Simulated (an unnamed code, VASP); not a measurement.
# B3Pb: VASP beside the unnamed code

The input POSCAR:

```
B3Pb
1.0
    3.6626182984      0.0000000000      0.0000000000
    0.0000000000      3.6626182984      0.0000000000
    0.0000000000      0.0000000000      3.6626182984
B Pb
3 1
Direct
    0.0000000000      0.5000000000      0.5000000000
    0.5000000000      0.0000000000      0.5000000000
    0.5000000000      0.5000000000      0.0000000000
    0.0000000000      0.0000000000      0.0000000000
```

INCAR.step1

```
  ALGO = Normal
  EDIFF = 1E-4
  ENCUT = 600
  GGA = PE
  ISMEAR = 0
  LASPH = True
  LCHARG = False
  LREAL = False
  LWAVE = True
  NELM = 60
  PREC = Accurate
  SIGMA = 0.1
```

Contents of INCAR.step2:

```
  ALGO = Normal
  EDIFF = 1E-6
  EDIFFG = -0.04
  ENCUT = 600
  IBRION = 2
  ISIF = 3
  ISMEAR = 0
  ISTART = 1
  LASPH = True
  LCHARG = False
  LMIXTAU = True
  LREAL = False
  LWAVE = False
  METAGGA = R2SCAN
  NELM = 60
  NSW = 90
  PREC = Accurate
  SIGMA = 0.1
```

KPOINTS

```
k-points
0
Gamma
  6 6 6
```

Input for the unnamed code:

```yaml
crystal:
  lattice:
    - [3.6626182984, 0.0, 0.0]
    - [0.0, 3.6626182984, 0.0]
    - [0.0, 0.0, 3.6626182984]
  atoms:
    - { symbol: B, position: [0.0, 0.5, 0.5] }
    - { symbol: B, position: [0.5, 0.0, 0.5] }
    - { symbol: B, position: [0.5, 0.5, 0.0] }
    - { symbol: Pb, position: [0.0, 0.0, 0.0] }
basis:
  ecutwfc: 500
kpoints:
  mp_grid: { grid: [6, 6, 6] }
hamiltonian:
  xc: r2scan
scf:
  occupations: { method: gaussian, width: 0.1 }
  lower_state_search: "off"
output:
  forces: true
  stress: true
  eigenvalues: true
relax:
  adjacent_minimum: "off"
  f_tol: 0.04
  max_steps: 70
  cell: { stress_tol: 0.4 }
```

Alike in both runs: task relaxation of cell and atoms; functional r2SCAN; k mesh 6 × 6 × 6; occupations gaussian, width 0.1 eV; no spin polarisation.

|  | VASP | unnamed code |
| --- | --- | --- |
| version | VASP 6.6.1 | unnamed code |
| potentials or method | VASP PAW PBE potentials, release 64 (B, Pb_d) | scalar-relativistic, plane waves, PAW |
| plane-wave cutoff (eV) | 600 | 500 |
| valence electrons in the cell | 23 | 23 |

The unnamed code gave:

| Property | Result |
| --- | --- |
| gap on the k mesh at the Fermi level, each at its own relaxed structure (eV) | none |
| relaxed volume (Å³/atom) | 13.49 |
| relaxed length of the cell vector where the two differ most in proportion (Å) | 3.778 |

Task: Which values does VASP return?

Result: gap on the k mesh at the Fermi level, each at its own relaxed structure (eV): none; relaxed volume (Å³/atom): 13.62; relaxed length of the cell vector where the two differ most in proportion (Å): 3.791.

VASP's potentials were made for PBE, not for r2SCAN. A gap of «none» marks a metal or a gap that the smearing closes.

Spin-orbit coupling is off throughout.

Time and hardware:

|  | VASP | unnamed code |
| --- | --- | --- |
| wall time | not given | 17 s |
| run on | 1 core | 1 thread |
| processor | virtual AMD Turin | Arm Neoverse V2 |
| launch command | `mpirun -np 1 vasp_std > vasp.out` | `dft run input.yaml --threads 1 --pin off --max-ram 2560MiB --backend cpu --events-out ev --progress --plain --runs-dir out` |

Each time is that of a single run on a host shared with other jobs, which can slow it. The unnamed code's time covers its whole relaxation, of 5 steps. The unnamed code was a development build. These times show the scale of the cost.
